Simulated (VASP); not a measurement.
# EuS (Fm-3m) in VASP: notebook

Runs on EuS. Level: PBE+U. Tasks: single point.

Everything below comes from runs of VASP 6.6.1. Logs are shortened: lines on timing, memory, paths and dates and some standing lists are left out, and cuts for length are marked.

## 1. The cell of the first run

Symmetry: Fm-3m, No. 225, cubic system. Conventional cell: a = 5.957 Å, b = 5.957 Å, c = 5.957 Å, α = 90.00°, β = 90.00°, γ = 90.00°. Within 3.9 Å of Eu (site symmetry m-3m) lie 6 S at 2.98 Å. S (site symmetry m-3m) has 6 Eu at 2.98 Å within 3.9 Å.

## 2. Single point, PBE+U, collinear spin, ferromagnetic start

File INCAR:

```
PREC = Accurate
ENCUT = 600
EDIFF = 1E-6
ISMEAR = -1
SIGMA = 0.15
LREAL = F
LASPH = T
NELM = 200
ALGO = Normal
ISIF = 2
LWAVE = F
LCHARG = F
ISPIN = 2
MAGMOM = 7 0
LORBIT = 11
LMAXMIX = 6
LDAU = T
LDAUTYPE = 2
LDAUL = 3 -1
LDAUU = 2 0
LDAUJ = 0 0
LDAUPRINT = 1
GGA = PE
NBANDS = 22
GGA_COMPAT = F
```

File KPOINTS:

```
Automatic mesh
0
Gamma
  7 7 7
```

File POSCAR:

```
EuS
1.0
    0.0000000000      2.9785000000      2.9785000000
    2.9785000000      0.0000000000      2.9785000000
    2.9785000000      2.9785000000      0.0000000000
Eu S
1 1
Direct
    0.0000000000      0.0000000000      0.0000000000
    0.5000000000      0.5000000000      0.5000000000
```

Potentials or basis: VASP PAW PBE potentials, release 64 (Eu, S).

The run is started by

```
> cat potpaw_PBE.64/Eu/POTCAR potpaw_PBE.64/S/POTCAR > POTCAR
> mpirun -np 1 vasp_std > vasp.out
```

OUTCAR:

```text
PREC = Accurate
   ENCUT = 600
   EDIFF = 1E-6
   ISMEAR = -1
   LREAL = F
   LASPH = T
   NELM = 200
   ISIF = 2
   ISPIN = 2
   LORBIT = 11
   GGA = PE

 ion  position               nearest neighbor table
   1  0.000  0.000  0.000-   2 2.98   2 2.98   2 2.98   2 2.98   2 2.98   2 2.98
   2  0.500  0.500  0.500-   1 2.98   1 2.98   1 2.98   1 2.98   1 2.98   1 2.98

  LATTYP: Found a face centered cubic cell.
 ALAT       =     5.9570000000

  Lattice vectors:

 A1 = (   0.0000000000,   2.9785000000,   2.9785000000)
 A2 = (   2.9785000000,   0.0000000000,   2.9785000000)
 A3 = (   2.9785000000,   2.9785000000,   0.0000000000)

Analysis of symmetry for initial positions (statically):
=====================================================================
 Subroutine PRICEL returns:
 Original cell was already a primitive cell.

 Routine SETGRP: Setting up the symmetry group for a
 face centered cubic supercell.

 Subroutine GETGRP returns: Found 48 space group operations
 (whereof 48 operations were pure point group operations)
 out of a pool of 48 trial point group operations.

The static configuration has the point symmetry O_h .

Analysis of symmetry for dynamics (positions and initial velocities):
=====================================================================
 Subroutine PRICEL returns:
 Original cell was already a primitive cell.

 Routine SETGRP: Setting up the symmetry group for a
 face centered cubic supercell.

 Subroutine GETGRP returns: Found 48 space group operations
 (whereof 48 operations were pure point group operations)
 out of a pool of 48 trial point group operations.

The dynamic configuration has the point symmetry O_h .

Analysis of structural, dynamic, and magnetic symmetry:
=====================================================================
 Subroutine PRICEL returns:
 Original cell was already a primitive cell.

 Routine SETGRP: Setting up the symmetry group for a
 face centered cubic supercell.

 Subroutine GETGRP returns: Found 48 space group operations
 (whereof 48 operations were pure point group operations)
 out of a pool of 48 trial point group operations.

The overall configuration has the point symmetry O_h .

 Subroutine INISYM returns: Found 48 space group operations
 (whereof 48 operations are pure point group operations),
 and found     1 'primitive' translations

----------------------------------------------------------------------------------------

                                     Primitive cell

  volume of cell :      52.8473

  direct lattice vectors                    reciprocal lattice vectors
     0.000000000  2.978500000  2.978500000    -0.167869733  0.167869733  0.167869733
     2.978500000  0.000000000  2.978500000     0.167869733 -0.167869733  0.167869733
     2.978500000  2.978500000  0.000000000     0.167869733  0.167869733 -0.167869733

  length of vectors
     4.212235096  4.212235096  4.212235096     0.290758907  0.290758907  0.290758907

  position of ions in fractional coordinates (direct lattice)
     0.000000000  0.000000000  0.000000000
     0.500000000  0.500000000  0.500000000

  ion indices of the primitive-cell ions
   primitive index   ion index
                 1           1
                 2           2

----------------------------------------------------------------------------------------

 KPOINTS: Automatic mesh

Automatic generation of k-mesh.
 Grid dimensions read from file:
 generate k-points for:    7    7    7

 Generating k-lattice:

  Cartesian coordinates                     Fractional coordinates (reciprocal lattice)
    -0.023981390  0.023981390  0.023981390     0.142857143  0.000000000  0.000000000
     0.023981390 -0.023981390  0.023981390     0.000000000  0.142857143  0.000000000
     0.023981390  0.023981390 -0.023981390     0.000000000  0.000000000  0.142857143
[... 64 lines left out ...]
   NUPDOWN=      -1.0000    fix difference up-down
   EMIN   =  10.00;   EMAX   =-10.00  energy-range for DOS
   EFERMI =   0.00;   METHOD = LEGACY
   ISMEAR =    -1;   SIGMA  =   0.15  broadening in eV -4-tet -1-fermi 0-gaus
   EFERMI_NEDOS =   21; number of points for ismear=-14 and -15
   IALGO  =     38    algorithm
   IMIX   =      4    mixing-type and parameters
     AMIX     =   0.40;   BMIX     =  1.00
     AMIX_MAG =   1.60;   BMIX_MAG =  1.00
  volume/ion in A,a.u.               =      26.42       178.32
  Fermi-wavevector in a.u.,A,eV,Ry     =   1.240633  2.344456 20.941667  1.539169
  Thomas-Fermi vector in A             =   2.375065
   LORBIT       =     11    0 simple, 1 ext, 2 COOP (PROOUT), +10 PAW based schemes
 LDA+U is selected, type is set to LDAUTYPE =  2
   angular momentum for each species LDAUL =     3   -1
   U (eV)           for each species LDAUU =   2.0  0.0
   J (eV)           for each species LDAUJ =   0.0  0.0
   GGA     = PE    functional components
   LHFCALC =     F    Hartree Fock is set to
   AEXX    =    0.0000 exact exchange contribution
   IVDW    =     0    specifies the selected vdW correction
   LEPSILON=     F    determine dielectric tensor
   LRPA    =     F    only Hartree local field effects (RPA)
 spin polarized calculation
  energy-cutoff  :      600.00
  volume of cell :       52.85
 maximum number of plane-waves:      1807
 NGX is ok and might be reduce to    36
   NGX = 17   NGY = 17   NGZ = 17

atom =   1  type =  1  l = 3

 onsite density matrix

spin component  1

  0.9553  0.0000 -0.0049 -0.0000 -0.0000  0.0000  0.0000
  0.0000  0.9607  0.0000 -0.0000  0.0000  0.0000  0.0000
 -0.0049  0.0000  0.9578  0.0000  0.0000  0.0000  0.0000
 -0.0000 -0.0000  0.0000  0.9515 -0.0000 -0.0000 -0.0000
 -0.0000  0.0000  0.0000 -0.0000  0.9578  0.0000  0.0049
  0.0000  0.0000  0.0000 -0.0000  0.0000  0.9616  0.0000
  0.0000  0.0000  0.0000 -0.0000  0.0049  0.0000  0.9553

spin component  2

  0.0025 -0.0000  0.0012 -0.0000 -0.0000 -0.0000 -0.0000
 -0.0000  0.0000  0.0000  0.0000 -0.0000  0.0000 -0.0000
  0.0012  0.0000  0.0019 -0.0000  0.0000 -0.0000  0.0000
 -0.0000  0.0000 -0.0000  0.0034  0.0000  0.0000 -0.0000
 -0.0000 -0.0000  0.0000  0.0000  0.0019  0.0000 -0.0012
 -0.0000  0.0000 -0.0000  0.0000  0.0000  0.0010 -0.0000
 -0.0000 -0.0000  0.0000 -0.0000 -0.0012 -0.0000  0.0025

 occupancies and eigenvectors

  o =  0.0000  v =  0.0000  0.0000  0.0000  0.0000  0.0000  0.0000  0.0000 -0.0000 -1.0000  0.0000  0.0000  0.0000  0.0000  0.0000      0.0000  0.0000  0.0000  0.0000  0.0000  0.0000  0.0000  0.0000  0.0000  0.0000  0.0000  0.0000  0.0000  0.0000
  o =  0.0010  v =  0.0000  0.0000  0.0000  0.0000  0.0000  0.0000  0.0000  0.0035  0.0000 -0.0046  0.0000  0.7906 -0.0004  0.6124      0.0000  0.0000  0.0000  0.0000  0.0000  0.0000  0.0000  0.0000  0.0000  0.0000  0.0000  0.0000  0.0000  0.0000
  o =  0.0010  v =  0.0000  0.0000  0.0000  0.0000  0.0000  0.0000  0.0000 -0.0043  0.0000  0.0056 -0.0000  0.0004  1.0000  0.0003      0.0000  0.0000  0.0000  0.0000  0.0000  0.0000  0.0000  0.0000  0.0000  0.0000  0.0000  0.0000  0.0000  0.0000
  o =  0.0010  v =  0.0000  0.0000  0.0000  0.0000  0.0000  0.0000  0.0000  0.6123 -0.0000 -0.7905 -0.0000 -0.0046  0.0071 -0.0035      0.0000  0.0000  0.0000  0.0000  0.0000  0.0000  0.0000  0.0000  0.0000  0.0000  0.0000  0.0000  0.0000  0.0000
  o =  0.0034  v =  0.0000  0.0000  0.0000  0.0000  0.0000  0.0000  0.0000 -0.0000 -0.0000 -0.0000  0.0006  0.6124  0.0000 -0.7906      0.0000  0.0000  0.0000  0.0000  0.0000  0.0000  0.0000  0.0000  0.0000  0.0000  0.0000  0.0000  0.0000  0.0000
  o =  0.0034  v =  0.0000  0.0000  0.0000  0.0000  0.0000  0.0000  0.0000  0.7906 -0.0000  0.6124  0.0011  0.0000 -0.0000 -0.0000      0.0000  0.0000  0.0000  0.0000  0.0000  0.0000  0.0000  0.0000  0.0000  0.0000  0.0000  0.0000  0.0000  0.0000
  o =  0.0034  v =  0.0000  0.0000  0.0000  0.0000  0.0000  0.0000  0.0000 -0.0008  0.0000 -0.0006  1.0000 -0.0004  0.0000  0.0005      0.0000  0.0000  0.0000  0.0000  0.0000  0.0000  0.0000  0.0000  0.0000  0.0000  0.0000  0.0000  0.0000  0.0000
  o =  0.9515  v =  0.0000 -0.0000  0.0000 -0.9998  0.0111 -0.0000 -0.0143  0.0000  0.0000  0.0000  0.0000  0.0000  0.0000  0.0000      0.0000  0.0000  0.0000  0.0000  0.0000  0.0000  0.0000  0.0000  0.0000  0.0000  0.0000  0.0000  0.0000  0.0000
  o =  0.9515  v =  0.0000 -0.0000 -0.0000  0.0181  0.6123 -0.0000 -0.7904  0.0000  0.0000  0.0000  0.0000  0.0000  0.0000  0.0000      0.0000  0.0000  0.0000  0.0000  0.0000  0.0000  0.0000  0.0000  0.0000  0.0000  0.0000  0.0000  0.0000  0.0000
  o =  0.9515  v = -0.7906  0.0000 -0.6124 -0.0000 -0.0000  0.0000  0.0000  0.0000  0.0000  0.0000  0.0000  0.0000  0.0000  0.0000      0.0000  0.0000  0.0000  0.0000  0.0000  0.0000  0.0000  0.0000  0.0000  0.0000  0.0000  0.0000  0.0000  0.0000
  o =  0.9607  v =  0.0000 -1.0000 -0.0000  0.0000 -0.0000 -0.0000  0.0000  0.0000  0.0000  0.0000  0.0000  0.0000  0.0000  0.0000      0.0000  0.0000  0.0000  0.0000  0.0000  0.0000  0.0000  0.0000  0.0000  0.0000  0.0000  0.0000  0.0000  0.0000
  o =  0.9616  v =  0.0000  0.0000 -0.0000  0.0000 -0.1657 -0.9778 -0.1283  0.0000  0.0000  0.0000  0.0000  0.0000  0.0000  0.0000      0.0000  0.0000  0.0000  0.0000  0.0000  0.0000  0.0000  0.0000  0.0000  0.0000  0.0000  0.0000  0.0000  0.0000
  o =  0.9616  v =  0.0000  0.0000  0.0000  0.0000  0.7730 -0.2096  0.5988  0.0000  0.0000  0.0000  0.0000  0.0000  0.0000  0.0000      0.0000  0.0000  0.0000  0.0000  0.0000  0.0000  0.0000  0.0000  0.0000  0.0000  0.0000  0.0000  0.0000  0.0000
  o =  0.9616  v = -0.6124  0.0000  0.7906  0.0000  0.0000 -0.0000 -0.0000  0.0000  0.0000  0.0000  0.0000  0.0000  0.0000  0.0000      0.0000  0.0000  0.0000  0.0000  0.0000  0.0000  0.0000  0.0000  0.0000  0.0000  0.0000  0.0000  0.0000  0.0000

 number of electron      22.9999997 magnetization       6.9708891

 Free energy of the ion-electron system (eV)
  ---------------------------------------------------
  ext. energy  EPLUGINS =         0.00000000
  ---------------------------------------------------
  free energy    TOTEN  =       -19.61807635 eV

  energy without entropy =      -19.54303553  energy(sigma->0) =      -19.58055594

 E-fermi :   4.2492     XC(G=0):  -9.6140

 val. band max:        4.2066046909   @ k =   0.4286   0.4286   0.0000
 cond. band min:       4.2806997285   @ k =  -0.4286   0.4286   0.0000
 fundamental gap:      0.0740950377
 Fermi energy:         4.2492144684

 spin component 1

 k-point     1 :       0.0000    0.0000    0.0000
  band No.  band energies     occupation
      1     -36.9674      1.00000
      2     -15.7308      1.00000
      3     -15.7308      1.00000
      4     -15.7308      1.00000
      5      -9.1730      1.00000
      6       1.4617      1.00000
[... 489 lines left out ...]
     21      10.9443      0.00000
     22      12.2821      0.00000
 Fermi energy:         4.2492144684

 spin component 2

 k-point     1 :       0.0000    0.0000    0.0000
  band No.  band energies     occupation
      1     -33.8688      1.00000
      2     -13.4724      1.00000
      3     -13.4724      1.00000
      4     -13.4724      1.00000
      5      -9.1738      1.00000
      6       1.6982      1.00000
[... 489 lines left out ...]
     21      11.7735      0.00000
     22      13.2941      0.00000

------------------------ aborting loop because EDIFF is reached ----------------------------------------

  FORCE on cell =-STRESS in cart. coord.  units (eV):
  Direction    XX          YY          ZZ          XY          YZ          ZX
  --------------------------------------------------------------------------------------
  -------------------------------------------------------------------------------------
  Total       -0.4839868     -0.4839868     -0.4839868     -0.0000000      0.0000000      0.0000000
  in kB      -14.6730797    -14.6730797    -14.6730797     -0.0000000      0.0000000      0.0000000
  external PRESSURE =     -14.6730797 kB  Pullay stress =       0.0000000 kB

 VOLUME and BASIS-vectors are now :
 -----------------------------------------------------------------------------
  energy-cutoff  :      600.00
  volume of cell :       52.85
      direct lattice vectors                 reciprocal lattice vectors
     0.000000000  2.978500000  2.978500000    -0.167869733  0.167869733  0.167869733
     2.978500000  0.000000000  2.978500000     0.167869733 -0.167869733  0.167869733
     2.978500000  2.978500000  0.000000000     0.167869733  0.167869733 -0.167869733

 POSITION                                       TOTAL-FORCE (eV/Angst)
 -----------------------------------------------------------------------------------
      0.00000      0.00000      0.00000        -0.000000      0.000000     -0.000000
      2.97850      2.97850      2.97850         0.000000     -0.000000      0.000000
 -----------------------------------------------------------------------------------
    total drift:                                0.000000      0.000000      0.000000

  FREE ENERGIE OF THE ION-ELECTRON SYSTEM (eV)
  ---------------------------------------------------
  free  energy   TOTEN  =       -19.6180763481 eV

  energy  without entropy=      -19.5430355263  energy(sigma->0) =      -19.58055594

 total charge

# of ion       s       p       d       f       tot
--------------------------------------------------
    1        2.028   5.767   0.287   6.706  14.788
    2        1.316   2.437   0.000   0.000   3.753
--------------------------------------------------
tot          3.344   8.203   0.287   6.706  18.540

 magnetization (x)

# of ion       s       p       d       f       tot
--------------------------------------------------
    1       -0.015  -0.115   0.074   6.681   6.625
    2       -0.006  -0.062   0.000   0.000  -0.068
--------------------------------------------------
tot         -0.022  -0.177   0.074   6.681   6.557
```

Run time: 3.3 min. Hardware: 1 thread of Intel Xeon 8259CL, shared host; peak memory 0.27 GiB.

Results:

```yaml
Free_energy: -19.6181 eV
Pressure: -1.5 GPa
Band_gap_on_the_k_mesh: zero (filled and empty bands overlap)
Net_moment: 6.97 μB per cell
Site_moments: Eu +6.62; S -0.07 μB
Valence_electrons_inside_the_program's_atomic_spheres: Eu 14.79; S 3.75
```

Eigenvalues of the final occupation matrices:
```csv
site,spin,trace,eigenvalues
site 1 f,1,6.70,0.95 0.95 0.95 0.96 0.96 0.96 0.96
site 1 f,2,0.01,0.00 0.00 0.00 0.00 0.00 0.00 0.00
```

Caveat: spin-orbit coupling is left out, which moves the levels of the heavy elements; a cell with one magnetic atom can't hold antiferromagnetic order, which such compounds often take. The state reached can hang on the start; a lower one may exist.

(Part 1 of 2 ends here.)
